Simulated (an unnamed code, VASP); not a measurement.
## One calculation of Ge, two programs

File INCAR:

```
SYSTEM = Ge
  PREC = Accurate
  ENCUT = 520
  EDIFF = 1E-6
  ISMEAR = 0
  SIGMA = 0.1
  LREAL = .False.
  LASPH = .True.
  NELM = 100
  ALGO = Normal
  ISIF = 2
  LWAVE = .False.
  LCHARG = .False.
  LDIPOL = .True.
  IDIPOL = 3
  DIPOL = 0.5 0.5 0.500
  GGA = PS
  NBANDS = 81
```

File KPOINTS:

```
regular mesh
0
Gamma
  9 9 1
  0 0 0
```

File POSCAR:

```
Ge
1.0
    3.9969678635      0.0000000000      0.0000000000
   -1.9984839317      3.4614757079      0.0000000000
    0.0000000000      0.0000000000     36.0227094328
Ge
10
Direct
    0.6666666667      0.3333333333      0.3053629273
    0.3333333333      0.6666666667      0.3284033695
    0.3333333333      0.6666666667      0.3969213531
    0.6666666667      0.3333333333      0.4199617953
    0.6666666667      0.3333333333      0.4884797789
    0.3333333333      0.6666666667      0.5115202211
    0.3333333333      0.6666666667      0.5800382047
    0.6666666667      0.3333333333      0.6030786469
    0.6666666667      0.3333333333      0.6715966305
    0.3333333333      0.6666666667      0.6946370727
```

Input for the unnamed code:

```yaml
crystal:
  lattice:
    - [3.9969678635, 0.0, 0.0]
    - [-1.9984839317, 3.4614757079, 0.0]
    - [0.0, 0.0, 36.0227094328]
  atoms:
    - { symbol: Ge, position: [0.6666666667, 0.3333333333, 0.3053629273] }
    - { symbol: Ge, position: [0.3333333333, 0.6666666667, 0.3284033695] }
    - { symbol: Ge, position: [0.3333333333, 0.6666666667, 0.3969213531] }
    - { symbol: Ge, position: [0.6666666667, 0.3333333333, 0.4199617953] }
    - { symbol: Ge, position: [0.6666666667, 0.3333333333, 0.4884797789] }
    - { symbol: Ge, position: [0.3333333333, 0.6666666667, 0.5115202211] }
    - { symbol: Ge, position: [0.3333333333, 0.6666666667, 0.5800382047] }
    - { symbol: Ge, position: [0.6666666667, 0.3333333333, 0.6030786469] }
    - { symbol: Ge, position: [0.6666666667, 0.3333333333, 0.6715966305] }
    - { symbol: Ge, position: [0.3333333333, 0.6666666667, 0.6946370727] }
basis:
  ecutwfc: 420
kpoints:
  mp_grid: { grid: [9, 9, 1] }
hamiltonian:
  xc: pbesol
scf:
  occupations: { method: gaussian, width: 0.1 }
output:
  forces: true
  stress: true
  eigenvalues: true
  write_density: true
  write_potential: true
  elf: true
  volumetric_format: npy
efield:
  axis: 3
  dipole_correction: true
  ramp_width: 0.04
```

Alike in both runs: task single point; functional PBEsol; k mesh 9 × 9 × 1; occupations gaussian, width 0.1 eV; no spin polarisation.

|  | VASP | unnamed code |
| --- | --- | --- |
| version | VASP 6.6.1 | unnamed code |
| potentials or method | VASP PAW PBE potentials, release 64 (Ge_d) | scalar-relativistic, plane waves, PAW |
| plane-wave cutoff (eV) | 520 | 420 |
| valence electrons in the cell | 140 | 140 |

```csv
,VASP,unnamed code,unnamed code less VASP
gap on the k mesh at the Fermi level (eV),none,none,-
rms of the force components (eV/Å),0.071,0.070,-0.0008
```

VASP's potentials were made for PBE, not for PBEsol. Atom by atom the forces differ by 0.002 eV/Å (rms over components). A gap of «none» marks a metal or a gap that the smearing closes. The unnamed code's warnings: xc potential rough in thin density.

Time and hardware:

|  | unnamed code | VASP |
| --- | --- | --- |
| wall time | 72 s | not given |
| run on | 1 thread | 1 core |
| processor | Intel Xeon Platinum 8175M (Skylake/Cascade Lake) | Intel Xeon Platinum 8375C (Ice Lake) |
| launch command | `dft run input.yaml --threads 1 --pin off --max-ram 2560MiB --backend cpu --events-out ev --progress --plain --runs-dir out` | `mpirun -np 1 vasp_std > vasp.out` |

Each time is that of a single run on a host shared with other jobs, which can slow it. A run may also have computed things that aren't shown. The unnamed code was a development build.
